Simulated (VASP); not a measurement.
Write the native input for VASP 6.6.1 that does the following.

- Task: electric field gradients
- Functional: PBE
- Potentials or basis: VASP PAW PBE potentials, release 64 (O)
- Cutoff: 520 eV
- k mesh: 13 × 13 × 13
- Occupations: fermi-dirac, width 0.03 eV
- Spin: no spin polarisation
- Dipole correction: no
- Further INCAR settings: ALGO = Normal; EDIFF = 1e-08; NBANDS = 13

The structure of O lies in POSCAR:

```
O
1.0
    0.0000000000      2.1802551055      2.2459887148
    2.1802551055      0.0000000000      2.2459887148
    2.1802551055      2.1802551055      0.0000000000
O
2
Direct
    0.0000000000      0.0000000000      0.0000000000
    0.2500000000      0.2500000000      0.2500000000
```

This cell differs from its parent crystal: z stretched by +2 % at fixed volume.

These files were run (other wordings do the same):

INCAR

```
PREC = Accurate
ENCUT = 520
EDIFF = 1E-8
ISMEAR = -1
SIGMA = 0.03
LREAL = F
LASPH = T
NELM = 120
ALGO = Normal
ISIF = 2
LWAVE = F
LCHARG = F
GGA = PE
LEFG = T
NBANDS = 13
GGA_COMPAT = F
```

KPOINTS

```
Automatic mesh
0
Gamma
  13 13 13
```

Potentials or basis: VASP PAW PBE potentials, release 64 (O).

Launch:

```console
$ cat potpaw_PBE.64/O/POTCAR > POTCAR
$ mpirun -np 1 vasp_std > vasp.out
```

Results of the run:

```json
{
  "Pressure": "-0.2 GPa",
  "Band gap on the k mesh": "zero (bands 6 and 7 overlap by 1.07 eV)",
  "Largest electric field gradient by atom": "O +12.7 V/Å²"
}
```

Caveat: without QUAD_EFG the Cq values of the log hold for a quadrupole moment of 1 mb, not for the nuclei.

Run time: 25 s on 1 thread of Intel Xeon 8481C (shared host), peak memory 0.16 GiB.
